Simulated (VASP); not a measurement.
# Al (Pm-3m) in VASP: notebook

Runs on Al. Level: PBE. Tasks: single point, relaxation of cell and atoms.

Everything below comes from runs of VASP 6.6.1. Logs are shortened: lines on timing, memory, paths and dates and some standing lists are left out, and cuts for length are marked.

## (1) The cell of the first run

It takes space group Pm-3m (No. 221, cubic). The conventional cell has a = 3.912 Å, b = 3.912 Å, c = 3.912 Å, α = 90.00°, β = 90.00°, γ = 90.00°. Al (site symmetry 4/mmm) has 8 Al at 2.77 Å within 3.6 Å.

## (2) Single point, PBE

INCAR reads:

```
  PREC = Accurate
  ENCUT = 500
  EDIFF = 1E-6
  ISMEAR = 0
  SIGMA = 0.1
  LREAL = False
  LASPH = True
  NELM = 120
  ALGO = Normal
  ISIF = 2
  LWAVE = False
  LCHARG = False
  GGA = PE
  NBANDS = 12
  GGA_COMPAT = False
```

KPOINTS reads:

```
regular mesh
0
Gamma
  6 6 6
```

POSCAR reads:

```
Al
1.0
    3.9115162607      0.0000000000      0.0000000000
    0.0000000000      3.9115162607      0.0000000000
    0.0000000000      0.0000000000      3.9115162607
Al
3
Direct
    0.5000000000      0.5000000000      0.0000000000
    0.5000000000      0.0000000000      0.5000000000
    0.0000000000      0.5000000000      0.5000000000
```

Potentials or basis: VASP PAW PBE potentials, release 64 (Al).

Launch:

```
> cat potpaw_PBE.64/Al/POTCAR > POTCAR
> mpirun -np 1 vasp_std > vasp.out
```

OUTCAR:

```text
PREC = Accurate
   ENCUT = 500
   EDIFF = 1E-6
   ISMEAR = 0
   LREAL = False
   LASPH = True
   NELM = 120
   ISIF = 2
   GGA = PE

 ion  position               nearest neighbor table
   1  0.500  0.500  0.000-   2 2.77   3 2.77   2 2.77   3 2.77   2 2.77   2 2.77   3 2.77   3 2.77

   2  0.500  0.000  0.500-   1 2.77   3 2.77   1 2.77   1 2.77   3 2.77   1 2.77   3 2.77   3 2.77

   3  0.000  0.500  0.500-   1 2.77   2 2.77   1 2.77   2 2.77   1 2.77   2 2.77   1 2.77   2 2.77

  LATTYP: Found a simple cubic cell.
 ALAT       =     3.9115162607

  Lattice vectors:

 A1 = (   3.9115162607,   0.0000000000,   0.0000000000)
 A2 = (   0.0000000000,   3.9115162607,   0.0000000000)
 A3 = (   0.0000000000,   0.0000000000,   3.9115162607)

Analysis of symmetry for initial positions (statically):
=====================================================================
 Subroutine PRICEL returns:
 Original cell was already a primitive cell.

 Routine SETGRP: Setting up the symmetry group for a
 simple cubic supercell.

 Subroutine GETGRP returns: Found 48 space group operations
 (whereof 48 operations were pure point group operations)
 out of a pool of 48 trial point group operations.

The static configuration has the point symmetry O_h .

Analysis of symmetry for dynamics (positions and initial velocities):
=====================================================================
 Subroutine PRICEL returns:
 Original cell was already a primitive cell.

 Routine SETGRP: Setting up the symmetry group for a
 simple cubic supercell.

 Subroutine GETGRP returns: Found 48 space group operations
 (whereof 48 operations were pure point group operations)
 out of a pool of 48 trial point group operations.

The dynamic configuration has the point symmetry O_h .

 Subroutine INISYM returns: Found 48 space group operations
 (whereof 48 operations are pure point group operations),
 and found     1 'primitive' translations

----------------------------------------------------------------------------------------

                                     Primitive cell

  volume of cell :      59.8460

  direct lattice vectors                    reciprocal lattice vectors
     3.911516261  0.000000000  0.000000000     0.255655335  0.000000000  0.000000000
     0.000000000  3.911516261  0.000000000     0.000000000  0.255655335  0.000000000
     0.000000000  0.000000000  3.911516261     0.000000000  0.000000000  0.255655335

[... 90 lines left out ...]
   PSTRESS=    0.0 pullay stress
   NELECT =       9.0000    total number of electrons
   NUPDOWN=      -1.0000    fix difference up-down
   EMIN   =  10.00;   EMAX   =-10.00  energy-range for DOS
   EFERMI =   0.00;   METHOD = LEGACY
   ISMEAR =     0;   SIGMA  =   0.10  broadening in eV -4-tet -1-fermi 0-gaus
   EFERMI_NEDOS =   21; number of points for ismear=-14 and -15
   IALGO  =     38    algorithm
   IMIX   =      4    mixing-type and parameters
     AMIX     =   0.40;   BMIX     =  1.00
     AMIX_MAG =   1.60;   BMIX_MAG =  1.00
  volume/ion in A,a.u.               =      19.95       134.62
  Fermi-wavevector in a.u.,A,eV,Ry     =   0.870584  1.645165 10.312073  0.757916
  Thomas-Fermi vector in A             =   1.989570
   LORBIT       =      0    0 simple, 1 ext, 2 COOP (PROOUT), +10 PAW based schemes
   GGA     = PE    functional components
   LHFCALC =     F    Hartree Fock is set to
   AEXX    =    0.0000 exact exchange contribution
   IVDW    =     0    specifies the selected vdW correction
   LEPSILON=     F    determine dielectric tensor
   LRPA    =     F    only Hartree local field effects (RPA)
 non-spin polarized calculation
 Gauss-broadening in eV      SIGMA  =   0.10
  energy-cutoff  :      500.00
  volume of cell :       59.85
 maximum number of plane-waves:      1568
 NGX is ok and might be reduce to    30
   NGX = 15   NGY = 15   NGZ = 15

 number of electron       9.0000000 magnetization

 Free energy of the ion-electron system (eV)
  ---------------------------------------------------
  ext. energy  EPLUGINS =         0.00000000
  ---------------------------------------------------
  free energy    TOTEN  =       -10.64692768 eV

  energy without entropy =      -10.63954865  energy(sigma->0) =      -10.64323817

 E-fermi :   5.6960     XC(G=0):  -9.3628

 val. band max:        5.6537812047   @ k =   0.5000   0.1667   0.0000
 cond. band min:       5.7915598672   @ k =   0.5000   0.5000   0.1667
 fundamental gap:      0.1377786625
 Fermi energy:         5.6959891908

 k-point     1 :       0.0000    0.0000    0.0000
  band No.  band energies     occupation
      1      -4.1400      2.00000
      2       4.5701      2.00000
      3       4.5701      2.00000
      4       4.5701      2.00000
      5       5.8753      0.01122
      6       5.8753      0.01122
      7       7.3189      0.00000
      8      13.0872      0.00000
      9      13.0872      0.00000
     10      13.0873      0.00000
     11      13.1640      0.00000
     12      13.1640      0.00000
[... 271 lines left out ...]
 k-point    20 :       0.5000    0.5000    0.5000
  band No.  band energies     occupation
      1       1.1963      2.00000
      2       2.3628      2.00000
      3       2.3628      2.00000
      4       2.3628      2.00000
      5       3.5229      2.00000
      6       3.5229      2.00000
      7       3.5229      2.00000
      8       7.3280      0.00000
      9      18.6085      0.00000
     10      18.6085      0.00000
     11      18.6274      0.00000
     12      18.6314      0.00000

------------------------ aborting loop because EDIFF is reached ----------------------------------------

  FORCE on cell =-STRESS in cart. coord.  units (eV):
  Direction    XX          YY          ZZ          XY          YZ          ZX
  --------------------------------------------------------------------------------------
  -------------------------------------------------------------------------------------
  Total       -0.0248111     -0.0248111     -0.0248111     -0.0000000     -0.0000000      0.0000000
  in kB       -0.6642341     -0.6642341     -0.6642341     -0.0000000     -0.0000000      0.0000000
  external PRESSURE =      -0.6642341 kB  Pullay stress =       0.0000000 kB

 VOLUME and BASIS-vectors are now :
 -----------------------------------------------------------------------------
  energy-cutoff  :      500.00
  volume of cell :       59.85
      direct lattice vectors                 reciprocal lattice vectors
     3.911516261  0.000000000  0.000000000     0.255655335  0.000000000  0.000000000
     0.000000000  3.911516261  0.000000000     0.000000000  0.255655335  0.000000000
     0.000000000  0.000000000  3.911516261     0.000000000  0.000000000  0.255655335

 POSITION                                       TOTAL-FORCE (eV/Angst)
 -----------------------------------------------------------------------------------
      1.95576      1.95576      0.00000         0.000000      0.000000      0.000000
      1.95576      0.00000      1.95576         0.000000      0.000000      0.000000
      0.00000      1.95576      1.95576         0.000000      0.000000      0.000000
 -----------------------------------------------------------------------------------
    total drift:                               -0.000000      0.000000     -0.000000

  FREE ENERGIE OF THE ION-ELECTRON SYSTEM (eV)
  ---------------------------------------------------
  free  energy   TOTEN  =       -10.6469276826 eV

  energy  without entropy=      -10.6395486504  energy(sigma->0) =      -10.64323817
```

stdout:

```text
POSCAR found type information on POSCAR Al
 POSCAR found :  1 types and       3 ions
 scaLAPACK will be used
 LDA part: xc-table for (Slater+PW92), standard interpolation
 POSCAR, INCAR and KPOINTS ok, starting setup
 FFT: planning ... GRIDC
 FFT: planning ... GRID_SOFT
 FFT: planning ... GRID
 WAVECAR not read
 entering main loop
```

Wall time 7.7 s (1 thread of Intel Xeon Platinum 8488C (Sapphire Rapids), shared host); peak memory 0.16 GiB.

What came out:

```yaml
Free_energy: -10.6469 eV
Pressure: -0.1 GPa
```

## (3) Relaxation of cell and atoms, PBE

This run uses another cell than the first one, of 21.75 Å³/atom, 1.090 times its volume.

INCAR reads:

```
SYSTEM = Al
  PREC = Accurate
  ENCUT = 500
  EDIFF = 1E-7
  ISMEAR = 0
  SIGMA = 0.1
  LREAL = .FALSE.
  LASPH = .TRUE.
  NELM = 120
  ALGO = Normal
  ISIF = 3
  LWAVE = .FALSE.
  LCHARG = .FALSE.
  GGA = PE
  IBRION = 2
  NSW = 90
  EDIFFG = -0.0325
  GGA_COMPAT = .FALSE.
  NELMIN = 4
```

KPOINTS reads:

```
regular mesh
0
G
  6 6 6
  0 0 0
```

POSCAR reads:

```
Al
1.0
    4.0259980905      0.0000000000      0.0000000000
    0.0000000000      4.0259980905      0.0000000000
    0.0000000000      0.0000000000      4.0259980905
Al
3
Direct
    0.5000000000      0.5000000000      0.0000000000
    0.5000000000      0.0000000000      0.5000000000
    0.0000000000      0.5000000000      0.5000000000
```

Potentials or basis: VASP PAW PBE potentials, release 64 (Al).

Launch:

```
> cat potpaw_PBE.64/Al/POTCAR > POTCAR
> mpirun -np 1 vasp_std > vasp.out
```

Run time: 18 s. Hardware: 1 thread of Intel Xeon Platinum 8488C (Sapphire Rapids), shared host; peak memory 0.15 GiB.

Results (log left out):

- Free energy: -10.6471 eV
- Relaxed volume: 19.93 Å³/atom
- Relaxed cell: a = 3.910 Å, b = 3.910 Å, c = 3.910 Å, α = 90.00°, β = 90.00°, γ = 90.00°
- Space group after relaxing (to 0.05 Å): Pm-3m (No. 221)
- Energy gained by relaxing: 29.5 meV/atom
- Ionic steps: 3
- Pressure after relaxing: 0.0 GPa

Step by step:
```tsv
step	energy change (eV)	largest force (eV/Å)	pressure (GPa)	volume (Å³)
1	0.0000	0.0000	-4.75	65.26
2	-0.0878	0.0000	0.50	59.35
3	-0.0884	0.0000	0.01	59.78
```

Final structure:
```
CELL_PARAMETERS angstrom
3.91000 0.00000 0.00000
0.00000 3.91000 0.00000
0.00000 0.00000 3.91000
ATOMIC_POSITIONS crystal
Al 0.50000 0.50000 0.00000
Al 0.50000 0.00000 0.50000
Al 0.00000 0.50000 0.50000
```

Levels at points of the mesh, in eV from the Fermi level:
| k point | band 1 | band 2 | band 3 | band 4 | band 5 | band 6 | band 7 | band 8 |
| --- | --- | --- | --- | --- | --- | --- | --- | --- |
| (0.00, 0.00, 0.00) | -9.84 | -1.13 | -1.13 | -1.13 | 0.18 | 0.18 | 1.62 | 7.40 |
| (0.50, 0.00, 0.00) | -8.13 | -6.61 | 0.28 | 0.28 | 2.13 | 2.13 | 2.18 | 2.65 |
| (0.50, 0.50, 0.00) | -6.30 | -5.12 | -5.12 | -3.16 | 1.88 | 3.14 | 3.14 | 4.27 |
| (0.50, 0.50, 0.50) | -4.50 | -3.33 | -3.33 | -3.33 | -2.18 | -2.18 | -2.18 | 1.63 |
